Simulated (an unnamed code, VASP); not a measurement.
# Ni in VASP and in the unnamed code

Contents of INCAR:

```
PREC = Accurate
ENCUT = 600
EDIFF = 1E-7
ISMEAR = 0
SIGMA = 0.1
LREAL = False
LASPH = True
NELM = 200
ALGO = Normal
ISIF = 3
LWAVE = False
LCHARG = False
ISPIN = 2
MAGMOM = 0.82
LORBIT = 11
LMAXMIX = 4
GGA = PE
IBRION = 2
NSW = 90
EDIFFG = -0.0325
GGA_COMPAT = False
NELMIN = 4
```

File KPOINTS:

```
Automatic mesh
0
Gamma
  8 8 8
```

File POSCAR:

```
Ni
1.0
    0.0000000000      1.8609933629      1.8609933629
    1.8609933629      0.0000000000      1.8609933629
    1.8609933629      1.8609933629      0.0000000000
Ni
1
Direct
    0.0000000000      0.0000000000      0.0000000000
```

Input for the unnamed code:

```yaml
crystal:
  lattice:
    - [0.0, 1.8609933629, 1.8609933629]
    - [1.8609933629, 0.0, 1.8609933629]
    - [1.8609933629, 1.8609933629, 0.0]
  atoms:
    - { symbol: Ni, position: [0.0, 0.0, 0.0], spin: 0.82 }
basis:
  ecutwfc: 420
kpoints:
  mp_grid: { grid: [8, 8, 8] }
hamiltonian:
  xc: pbe
scf:
  occupations: { method: gaussian, width: 0.1 }
output:
  forces: true
  stress: true
  eigenvalues: true
  populations: true
magnetization:
  spin_polarized: true
relax:
  adjacent_minimum: "off"
  f_tol: 0.0325
  max_steps: 70
  cell: { stress_tol: 0.24 }
```

Alike in both runs: task relaxation of cell and atoms; functional PBE; k mesh 8 × 8 × 8; occupations gaussian, width 0.1 eV; collinear spin.

```csv
,VASP,unnamed code
version,VASP 6.6.1,unnamed code
potentials or method,"VASP PAW PBE potentials, release 64 (Ni), cutoff 600 eV","scalar-relativistic, plane waves, PAW"
valence electrons in the cell,10,18
```

|  | VASP | unnamed code | unnamed code less VASP |
| --- | --- | --- | --- |
| gap on the k mesh at the Fermi level, each at its own relaxed structure (eV) | none | none | - |
| net moment per atom (μB) | 0.70 | 0.70 | 0.000 |
| size of the moment on the site where the two differ most (μB) | 0.71 | 0.74 | +0.028 |
| relaxed volume (Å³/atom) | 10.92 | 10.90 | -0.017 |
| relaxed cell length with the largest relative difference (Å) | 2.490 | 2.489 | -0.0013 |

Site moments also hang on the region over which each program counts them. A gap of «none» marks a metal or a gap that the smearing closes. VASP's potentials hold 10 valence electrons a cell and the unnamed code's 18, so a difference there can come from the potentials and not from the codes.

The k mesh is coarse, so the values compare programs but aren't converged. Noted on VASP's run: the volume moved by over 15 %.

How long it took:

|  | VASP | unnamed code |
| --- | --- | --- |
| wall time | not given | 4.2 s |
| run on | 1 core | 2 threads |
| processor | Intel Xeon 8259CL | Arm Neoverse V1 |
| launch command | `mpirun -np 1 vasp_std > vasp.out` | `dft run input.yaml --threads 2 --pin off --max-ram 5120MiB --backend cpu --events-out ev --progress --plain --runs-dir out` |

Each time is that of a single run on a shared host, so it is rough. The unnamed code's time covers its whole relaxation, of 6 steps. The unnamed code was a development build. These times show the scale of the cost.
